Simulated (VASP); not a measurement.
# MgSe (b) (F-43m) in VASP: a series of runs, part 2 of 2

VASP 6.6.1. The steps go on from the part before.

## (4) Single point, PBEsol

File INCAR:

```
SYSTEM = MgSe
  PREC = Accurate
  ENCUT = 600
  EDIFF = 1E-6
  ISMEAR = 0
  SIGMA = 0.02
  LREAL = .False.
  LASPH = .True.
  NELM = 120
  ALGO = Normal
  ISIF = 2
  LWAVE = .False.
  LCHARG = .True.
  GGA = PS
  LELF = .True.
  LVHAR = .True.
  NBANDS = 11
  GGA_COMPAT = .False.
```

File KPOINTS:

```
Automatic mesh
0
Gamma
  8 8 8
  0 0 0
```

File POSCAR:

```
MgSe
1.0
    0.0000000000      2.9689276900      2.9689276900
    2.9689276900      0.0000000000      2.9689276900
    2.9689276900      2.9689276900      0.0000000000
Mg Se
1 1
Direct
    0.0000000000      0.0000000000      0.0000000000
    0.2500000000      0.2500000000      0.2500000000
```

Potentials or basis: VASP PAW PBE potentials, release 64 (Mg, Se).

Launch:

```
cat potpaw_PBE.64/Mg/POTCAR potpaw_PBE.64/Se/POTCAR > POTCAR
mpirun -np 1 vasp_std > vasp.out
```

OUTCAR:

```text
SYSTEM = MgSe
   PREC = Accurate
   ENCUT = 600
   EDIFF = 1E-6
   ISMEAR = 0
   LREAL = .False.
   LASPH = .True.
   NELM = 120
   ISIF = 2
   GGA = PS

 ion  position               nearest neighbor table
   1  0.000  0.000  0.000-   2 2.57   2 2.57   2 2.57   2 2.57
   2  0.250  0.250  0.250-   1 2.57   1 2.57   1 2.57   1 2.57

  LATTYP: Found a face centered cubic cell.
 ALAT       =     5.9378553800

  Lattice vectors:

 A1 = (   0.0000000000,   2.9689276900,   2.9689276900)
 A2 = (   2.9689276900,   0.0000000000,   2.9689276900)
 A3 = (   2.9689276900,   2.9689276900,   0.0000000000)

Analysis of symmetry for initial positions (statically):
=====================================================================
 Subroutine PRICEL returns:
 Original cell was already a primitive cell.

 Routine SETGRP: Setting up the symmetry group for a
 face centered cubic supercell.

 Subroutine GETGRP returns: Found 24 space group operations
 (whereof 24 operations were pure point group operations)
 out of a pool of 48 trial point group operations.

The static configuration has the point symmetry T_d .

Analysis of symmetry for dynamics (positions and initial velocities):
=====================================================================
 Subroutine PRICEL returns:
 Original cell was already a primitive cell.

 Routine SETGRP: Setting up the symmetry group for a
 face centered cubic supercell.

 Subroutine GETGRP returns: Found 24 space group operations
 (whereof 24 operations were pure point group operations)
 out of a pool of 48 trial point group operations.

The dynamic configuration has the point symmetry T_d .

 Subroutine INISYM returns: Found 24 space group operations
 (whereof 24 operations are pure point group operations),
 and found     1 'primitive' translations

----------------------------------------------------------------------------------------

                                     Primitive cell

  volume of cell :      52.3394

  direct lattice vectors                    reciprocal lattice vectors
     0.000000000  2.968927690  2.968927690    -0.168410973  0.168410973  0.168410973
     2.968927690  0.000000000  2.968927690     0.168410973 -0.168410973  0.168410973
     2.968927690  2.968927690  0.000000000     0.168410973  0.168410973 -0.168410973

  length of vectors
     4.198697805  4.198697805  4.198697805     0.291696361  0.291696361  0.291696361

  position of ions in fractional coordinates (direct lattice)
     0.000000000  0.000000000  0.000000000
     0.250000000  0.250000000  0.250000000

  ion indices of the primitive-cell ions
   primitive index   ion index
                 1           1
                 2           2

----------------------------------------------------------------------------------------

 KPOINTS: Automatic mesh

Automatic generation of k-mesh.
 Grid dimensions read from file:
 generate k-points for:    8    8    8

 Generating k-lattice:

  Cartesian coordinates                     Fractional coordinates (reciprocal lattice)
    -0.021051372  0.021051372  0.021051372     0.125000000  0.000000000  0.000000000
     0.021051372 -0.021051372  0.021051372     0.000000000  0.125000000  0.000000000
     0.021051372  0.021051372 -0.021051372     0.000000000  0.000000000  0.125000000

  Length of vectors
     0.036462045  0.036462045  0.036462045

  Shift w.r.t. Gamma in fractional coordinates (k-lattice)
     0.000000000  0.000000000  0.000000000

 Subroutine IBZKPT returns following result:
 ===========================================

 Found     29 irreducible k-points:

 Following reciprocal coordinates:
            Coordinates               Weight
  0.000000  0.000000  0.000000      1.000000
  0.125000  0.000000  0.000000      8.000000
  0.250000  0.000000  0.000000      8.000000
  0.375000  0.000000  0.000000      8.000000
  0.500000  0.000000  0.000000      4.000000
  0.125000  0.125000  0.000000      6.000000
[... 16 lines left out ...]
  0.500000  0.250000  0.125000     48.000000
 -0.375000  0.250000  0.125000     24.000000
 [... further k-points ...]
   k-points           NKPTS =     29   k-points in BZ     NKDIM =     29   number of bands    NBANDS=     11
   number of dos      NEDOS =    301   number of ions     NIONS =      2
   total plane-waves  NPLWV =  46656
   dimension x,y,z NGX =    36 NGY =   36 NGZ =   36
   dimension x,y,z NGXF=    72 NGYF=   72 NGZF=   72
   ions per type =               1   1
   NGX,Y,Z   is equivalent  to a cutoff of  14.25, 14.25, 14.25 a.u.
   NGXF,Y,Z  is equivalent  to a cutoff of  28.51, 28.51, 28.51 a.u.
 SYSTEM =  MgSe
   PREC   = accura    normal or accurate (medium, high low for compatibility)
   ISTART =      0    job   : 0-new  1-cont  2-samecut
   ICHARG =      2    charge: 1-file 2-atom 10-const
   ISPIN  =      1    spin polarized calculation?
   LNONCOLLINEAR =      F non collinear calculations
   LSORBIT =      F    spin-orbit coupling
   LASPH  =      T    aspherical Exc in radial PAW
   ENCUT  =  600.0 eV  44.10 Ry    6.64 a.u.   8.39  8.39  8.39*2*pi/ulx,y,z
   NELM   =    120;   NELMIN=  2; NELMDL= -5     # of ELM steps
   EDIFF  = 0.1E-05   stopping-criterion for ELM
   LREAL  =      F    real-space projection
   EDIFFG = 0.1E-04   stopping-criterion for IOM
   NSW    =      0    number of steps for IOM
   IBRION =     -1    ionic relax: 0-MD 1-quasi-New 2-CG
   NFREE  =      0    steps in history (QN), initial steepest desc. (CG)
   ISIF   =      2    stress and relaxation
   ISYM   =      2    0-nonsym 1-usesym 2-fastsym
   POTIM  = 0.5000    time-step for ionic-motion
   TEBEG  =    0.0;   TEEND  =   0.0 temperature during run
   PSTRESS=    0.0 pullay stress
   NELECT =       8.0000    total number of electrons
   NUPDOWN=      -1.0000    fix difference up-down
   EMIN   =  10.00;   EMAX   =-10.00  energy-range for DOS
   EFERMI =   0.00;   METHOD = LEGACY
   ISMEAR =     0;   SIGMA  =   0.02  broadening in eV -4-tet -1-fermi 0-gaus
   EFERMI_NEDOS =   21; number of points for ismear=-14 and -15
   IALGO  =     38    algorithm
   IMIX   =      4    mixing-type and parameters
     AMIX     =   0.40;   BMIX     =  1.00
     AMIX_MAG =   1.60;   BMIX_MAG =  1.00
  volume/ion in A,a.u.               =      26.17       176.60
  Fermi-wavevector in a.u.,A,eV,Ry     =   0.875310  1.654096 10.424342  0.766168
  Thomas-Fermi vector in A             =   1.994963
   LORBIT       =      0    0 simple, 1 ext, 2 COOP (PROOUT), +10 PAW based schemes
   GGA     = PS    functional components
   LHFCALC =     F    Hartree Fock is set to
   AEXX    =    0.0000 exact exchange contribution
   IVDW    =     0    specifies the selected vdW correction
   LEPSILON=     F    determine dielectric tensor
   LRPA    =     F    only Hartree local field effects (RPA)
 non-spin polarized calculation
 Gauss-broadening in eV      SIGMA  =   0.02
  energy-cutoff  :      600.00
  volume of cell :       52.34
 maximum number of plane-waves:      1807
 NGX is ok and might be reduce to    36
   NGX = 17   NGY = 17   NGZ = 17

 number of electron       8.0000000 magnetization

 Free energy of the ion-electron system (eV)
  ---------------------------------------------------
  ext. energy  EPLUGINS =         0.00000000
  ---------------------------------------------------
  free energy    TOTEN  =        -8.00604565 eV

  energy without entropy =       -8.00604565  energy(sigma->0) =       -8.00604565

 E-fermi :   0.7091     XC(G=0):  -8.3714

 val. band max:        0.6070099322   @ k =   0.0000   0.0000   0.0000
 cond. band min:       3.1273676839   @ k =   0.0000   0.0000   0.0000
 fundamental gap:      2.5203577517
 Fermi energy:         0.7090717780

 k-point     1 :       0.0000    0.0000    0.0000
  band No.  band energies     occupation
      1     -11.0316      2.00000
      2       0.6070      2.00000
      3       0.6070      2.00000
      4       0.6070      2.00000
      5       3.1274      0.00000
      6       7.6751      0.00000
      7       7.6751      0.00000
      8       7.6751      0.00000
      9      10.8649      0.00000
     10      10.8649      0.00000
     11      12.1745      0.00000
[... 309 lines left out ...]
 k-point    24 :      -0.3750    0.2500    0.1250
  band No.  band energies     occupation
      1     -10.3716      2.00000
      2      -2.3180      2.00000
      3      -0.8087      2.00000
      4      -0.1118      2.00000
      5       5.9520      0.00000
      6       6.3294      0.00000
      7       8.6470      0.00000
      8       8.8688      0.00000
      9      10.8050      0.00000
     10      12.4221      0.00000
     11      13.9973      0.00000

 [... further k-points ...]
[... 5 lines left out ...]
  --------------------------------------------------------------------------------------
  -------------------------------------------------------------------------------------
  Total       -0.0068699     -0.0068699     -0.0068699      0.0000000      0.0000000      0.0000000
  in kB       -0.2102955     -0.2102955     -0.2102955      0.0000000      0.0000000      0.0000000
  external PRESSURE =      -0.2102955 kB  Pullay stress =       0.0000000 kB

 VOLUME and BASIS-vectors are now :
 -----------------------------------------------------------------------------
  energy-cutoff  :      600.00
  volume of cell :       52.34
      direct lattice vectors                 reciprocal lattice vectors
     0.000000000  2.968927690  2.968927690    -0.168410973  0.168410973  0.168410973
     2.968927690  0.000000000  2.968927690     0.168410973 -0.168410973  0.168410973
     2.968927690  2.968927690  0.000000000     0.168410973  0.168410973 -0.168410973

 POSITION                                       TOTAL-FORCE (eV/Angst)
 -----------------------------------------------------------------------------------
      0.00000      0.00000      0.00000        -0.000000      0.000000      0.000000
      1.48446      1.48446      1.48446         0.000000     -0.000000     -0.000000
 -----------------------------------------------------------------------------------
    total drift:                                0.000000      0.000000      0.000000

  FREE ENERGIE OF THE ION-ELECTRON SYSTEM (eV)
  ---------------------------------------------------
  free  energy   TOTEN  =        -8.0060456506 eV

  energy  without entropy=       -8.0060456506  energy(sigma->0) =       -8.00604565
```

stdout:

```text
POSCAR found type information on POSCAR MgSe
 POSCAR found :  2 types and       2 ions
 scaLAPACK will be used
 -----------------------------------------------------------------------------
|                                                                             |
|                                                                             |
|     You enforced a specific xc type in the INCAR file but a different       |
|     I HOPE YOU KNOW WHAT YOU ARE DOING!                                     |
|                                                                             |
 -----------------------------------------------------------------------------

 LDA part: xc-table for (Slater+PW92), standard interpolation
 POSCAR, INCAR and KPOINTS ok, starting setup
 FFT: planning ... GRIDC
 FFT: planning ... GRID_SOFT
 FFT: planning ... GRID
 WAVECAR not read
 entering main loop
```

Wall time 11 s (1 thread of Intel Xeon 6975P-C (Granite Rapids), shared host); peak memory 0.21 GiB.

What came out:

```
Free energy            : -8.0060 eV
Pressure               : 0.0 GPa
Band gap on the k mesh : 2.52 eV, direct
```

Levels at points of the mesh, in eV from the valence-band top:
```csv
k point,band 1,band 2,band 3,band 4,band 5,band 6,band 7,band 8,band 9
"(0.00, 0.00, 0.00)",-11.64,0.00,0.00,0.00,2.52,7.07,7.07,7.07,10.26
"(0.50, 0.00, 0.00)",-11.07,-3.26,-0.37,-0.37,4.14,6.86,6.86,8.03,11.46
"(0.50, 0.50, 0.00)",-10.89,-2.98,-1.13,-1.13,3.28,4.82,10.63,11.20,11.20
```

Caveat: the PAW data sets were made with another functional, which shifts forces and pressure a little.
